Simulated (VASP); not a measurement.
# SiRu (Pm-3m) in VASP: notebook, part 2 of 2

VASP 6.6.1. The steps go on from the part before.

**3. Single point, r2SCAN (volume scaled by 1.06)**

POSCAR reads:

```
SiRu
1.0
    2.9701734135      0.0000000000      0.0000000000
    0.0000000000      2.9701734135      0.0000000000
    0.0000000000      0.0000000000      2.9701734135
Si Ru
1 1
Direct
    0.5000000000      0.5000000000      0.5000000000
    0.0000000000      0.0000000000      0.0000000000
```

INCAR.step1 reads:

```
ALGO     = Normal         # electronic algorithm
EDIFF    = 1E-4           # SCF threshold, eV
ENCUT    = 520            # plane-wave cutoff, eV
GGA      = PE             # functional
ISMEAR   = 0              # smearing method
LASPH    = True           # aspherical terms in the spheres
LCHARG   = False          # write CHGCAR
LREAL    = False          # projectors in reciprocal space
LWAVE    = True           # write WAVECAR
NBANDS   = 16             # bands
NELM     = 100            # most SCF steps
PREC     = Accurate       # precision mode
SIGMA    = 0.1            # smearing width, eV
```

INCAR.step2 reads:

```
ALGO     = Normal         # electronic algorithm
EDIFF    = 1E-6           # SCF threshold, eV
ENCUT    = 520            # plane-wave cutoff, eV
ISIF     = 2              # what is computed and relaxed
ISMEAR   = 0              # smearing method
ISTART   = 1            
LASPH    = True           # aspherical terms in the spheres
LCHARG   = False          # write CHGCAR
LMIXTAU  = True         
LREAL    = False          # projectors in reciprocal space
LWAVE    = False          # write WAVECAR
METAGGA  = R2SCAN         # meta-GGA
NBANDS   = 16             # bands
NELM     = 100            # most SCF steps
PREC     = Accurate       # precision mode
SIGMA    = 0.1            # smearing width, eV
```

KPOINTS reads:

```
k-points
0
Gamma
  14 14 14
```

Potentials or basis: VASP PAW PBE potentials, release 64 (Si, Ru_pv).

Run with:

```bash
cat potpaw_PBE.64/Si/POTCAR potpaw_PBE.64/Ru_pv/POTCAR > POTCAR
cp INCAR.step1 INCAR
mpirun -np 1 vasp_std > vasp.out
cp INCAR.step2 INCAR
mpirun -np 1 vasp_std > vasp.out
```

OUTCAR:

```text
EDIFF = 1E-6
   ENCUT = 520
   ISIF = 2
   ISMEAR = 0
   ISTART = 1
   LASPH = True
   LREAL = False
   METAGGA = R2SCAN
   NELM = 100
   PREC = Accurate

 ion  position               nearest neighbor table
   1  0.500  0.500  0.500-   2 2.57   2 2.57   2 2.57   2 2.57   2 2.57   2 2.57   2 2.57   2 2.57

   2  0.000  0.000  0.000-   1 2.57   1 2.57   1 2.57   1 2.57   1 2.57   1 2.57   1 2.57   1 2.57

  LATTYP: Found a simple cubic cell.
 ALAT       =     2.9701734135

  Lattice vectors:

 A1 = (   2.9701734135,   0.0000000000,   0.0000000000)
 A2 = (   0.0000000000,   2.9701734135,   0.0000000000)
 A3 = (   0.0000000000,   0.0000000000,   2.9701734135)

Analysis of symmetry for initial positions (statically):
=====================================================================
 Subroutine PRICEL returns:
 Original cell was already a primitive cell.

 Routine SETGRP: Setting up the symmetry group for a
 simple cubic supercell.

 Subroutine GETGRP returns: Found 48 space group operations
 (whereof 48 operations were pure point group operations)
 out of a pool of 48 trial point group operations.

The static configuration has the point symmetry O_h .

[... 155 lines left out ...]
  ext. energy  EPLUGINS =         0.00000000
  ---------------------------------------------------
  free energy    TOTEN  =       -35.42421964 eV

  energy without entropy =      -35.42268620  energy(sigma->0) =      -35.42345292

 E-fermi :  12.5674     XC(G=0): -14.0510

 val. band max:       12.5259489885   @ k =   0.5000   0.4286   0.4286
 cond. band min:      12.5781653699   @ k =   0.5000   0.4286   0.3571
 fundamental gap:      0.0522163814
 Fermi energy:        12.5674388014

 k-point     1 :       0.0000    0.0000    0.0000
  band No.  band energies     occupation
      1     -31.6986      2.00000
      2     -31.6986      2.00000
      3     -31.6986      2.00000
      4      -1.0033      2.00000
      5       7.5475      2.00000
      6       7.5475      2.00000
[... 433 lines left out ...]
      3     -31.6715      2.00000
      4       1.8856      2.00000
      5       6.1233      2.00000
      6       8.2060      2.00000
[... 8 lines left out ...]
     15      22.5935      0.00000
     16      25.0184      0.00000

 [... further k-points ...]
[... 5 lines left out ...]
  --------------------------------------------------------------------------------------
  -------------------------------------------------------------------------------------
  Total       -2.2248163     -2.2248163     -2.2248163      0.0000000     -0.0000000      0.0000000
  in kB     -136.0377157   -136.0377157   -136.0377157      0.0000000     -0.0000000      0.0000000
  external PRESSURE =    -136.0377157 kB  Pullay stress =       0.0000000 kB

 VOLUME and BASIS-vectors are now :
 -----------------------------------------------------------------------------
  energy-cutoff  :      520.00
  volume of cell :       26.20
      direct lattice vectors                 reciprocal lattice vectors
     2.970173413  0.000000000  0.000000000     0.336680678  0.000000000  0.000000000
     0.000000000  2.970173413  0.000000000     0.000000000  0.336680678  0.000000000
     0.000000000  0.000000000  2.970173413     0.000000000  0.000000000  0.336680678

 POSITION                                       TOTAL-FORCE (eV/Angst)
 -----------------------------------------------------------------------------------
      1.48509      1.48509      1.48509         0.000000      0.000000      0.000000
      0.00000      0.00000      0.00000         0.000000      0.000000      0.000000
 -----------------------------------------------------------------------------------
    total drift:                                0.000000      0.000000      0.000000

  FREE ENERGIE OF THE ION-ELECTRON SYSTEM (eV)
  ---------------------------------------------------
  free  energy   TOTEN  =       -35.4242196383 eV

  energy  without entropy=      -35.4226861978  energy(sigma->0) =      -35.42345292
```

OUTCAR.step1:

```text
EDIFF = 1E-4
   ENCUT = 520
   GGA = PE
   ISMEAR = 0
   LASPH = True
[... 678 lines left out ...]
 -----------------------------------------------------------------------------------
      1.48509      1.48509      1.48509         0.000000      0.000000      0.000000
      0.00000      0.00000      0.00000         0.000000      0.000000      0.000000
 -----------------------------------------------------------------------------------
    total drift:                               -0.000000      0.000000      0.000000

  FREE ENERGIE OF THE ION-ELECTRON SYSTEM (eV)
  ---------------------------------------------------
  free  energy   TOTEN  =       -15.8857877202 eV

  energy  without entropy=      -15.8835600419  energy(sigma->0) =      -15.88467388
```

It took 2.7 min on 1 thread of AMD EPYC 7R43 (Zen 3), shared host; peak memory 0.14 GiB.

What came out:

* Free energy: -35.4242 eV
* Pressure: -13.6 GPa
* Band gap on the k mesh: zero (band 9 reaches 13.29 eV, above the bottom of band 10 at 12.30 eV)

Levels at points of the mesh, in eV from the Fermi level:
| k point | band 6 | band 7 | band 8 | band 9 | band 10 | band 11 | band 12 | band 13 |
| --- | --- | --- | --- | --- | --- | --- | --- | --- |
| (0.00, 0.00, 0.00) | -5.02 | -1.03 | -1.03 | -1.03 | 2.60 | 2.60 | 2.60 | 9.12 |
| (0.50, 0.00, 0.00) | -4.03 | -3.41 | -3.41 | -0.72 | 1.09 | 5.69 | 8.80 | 8.80 |
| (0.50, 0.50, 0.00) | -4.48 | -4.48 | -2.55 | -2.55 | 0.62 | 3.06 | 4.35 | 6.04 |
| (0.50, 0.50, 0.50) | -7.20 | -3.37 | 0.73 | 0.73 | 2.78 | 2.78 | 2.78 | 6.18 |

Caveat: the PAW data sets were made with another functional, which shifts forces and pressure a little.
